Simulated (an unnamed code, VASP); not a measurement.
## One calculation of F, two programs

```
F
1.0
     2.86135   -1.81866    0.30197
     2.86135    1.81866    0.30197
    -0.84881    0.00000    6.85033
F
4
Cartesian
  4.2035 -0.5971 1.1533
  1.0948 -0.5971 2.8758
  0.6704 0.5971 6.3009
  3.7791 0.5971 4.5785
```

Alike in both runs: task single point; functional PBE; dispersion D3(BJ); k mesh 8 × 8 × 4; occupations gaussian, width 0.05 eV; no spin polarisation.

```csv
,VASP,unnamed code
version,VASP 6.6.1,unnamed code
potentials or method,"VASP PAW PBE potentials, release 64 (F)","scalar-relativistic, plane waves, PAW"
plane-wave cutoff (eV),520,520
valence electrons in the cell,28,28
```

```tsv
	VASP	unnamed code	unnamed code less VASP
gap on the k mesh at the Fermi level (eV)	1.73	1.78	+0.052
least direct gap on the mesh (eV)	1.73	1.78	+0.052
pressure (GPa)	-6.8	-6.8	+0.07
traceless stress, the component that is largest in VASP (GPa)	-9.04	-9.66	-0.615
rms of the force components (eV/Å)	1.501	1.604	+0.1033
```

Atom by atom the forces differ by 0.103 eV/Å (rms over components).

Cost of the runs:

- unnamed code: 4.7 s of wall time on 1 thread of an Arm Neoverse V2, started by `dft run input.yaml --threads 1 --pin off --max-ram 2048MiB --backend cpu --events-out ev --progress --plain --runs-dir out`.

Each time is that of a single run on a host shared with other jobs, which can slow it. A time includes anything else that the run computed. The unnamed code was a development build.
